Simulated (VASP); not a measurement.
A run of VASP 6.6.1 is set up as follows.

Contents of INCAR:

```
PREC = Accurate
ENCUT = 500
EDIFF = 1E-6
ISMEAR = 0
SIGMA = 0.2
LREAL = F
LASPH = T
NELM = 120
ALGO = Normal
ISIF = 2
LWAVE = F
LCHARG = F
GGA = PE
NBANDS = 36
GGA_COMPAT = F
```

KPOINTS

```
regular mesh
0
Gamma
  4 4 3
```

POSCAR

```
Zr4Cl
1.0
    4.0832476993     -3.1226745316     -0.7214370943
    4.0832476993      3.1226745316     -0.7214370943
   -2.7954332813      0.0000000000      4.6673107633
Zr Cl
4 1
Direct
    0.8107061288      0.4994660570      0.9045117560
    0.5005339430      0.1892938712      0.0954882440
    0.4994982780      0.8100221550      0.4043287514
    0.1899778450      0.5005017220      0.5956712486
   -0.0007161647      0.0007161647      0.0000000000
```

Potentials or basis: VASP PAW PBE potentials, release 64 (Zr_sv, Cl).

Launch:

```console
$ cat potpaw_PBE.64/Zr_sv/POTCAR potpaw_PBE.64/Cl/POTCAR > POTCAR
$ mpirun -np 1 vasp_std > vasp.out
```

**Question.** What does it give for the pressure?

**Answer.** 0.2 GPa.

**Question.** Predict the largest force.

**Answer.** 0.012 eV/Å.

**Question.** Estimate the band gap on the k mesh.

**Answer.** Zero (an odd number of electrons rules out a gap without spin polarisation).

Forces on the atoms (eV/Å):
```
Zr  -0.007  0.008 -0.005
Zr   0.007  0.008  0.005
Zr  -0.007 -0.009 -0.001
Zr   0.007 -0.009  0.001
Cl   0.000  0.001  0.000
```

Caveat: the k points lie up to 0.42 Å⁻¹ apart, too coarse for converged energies and pressures of a metal.

Run time: the PBE single point behind this (5 atoms in its input) took 66 s on one MPI rank of Intel Xeon 8481C. The host was shared, so the time is rough.
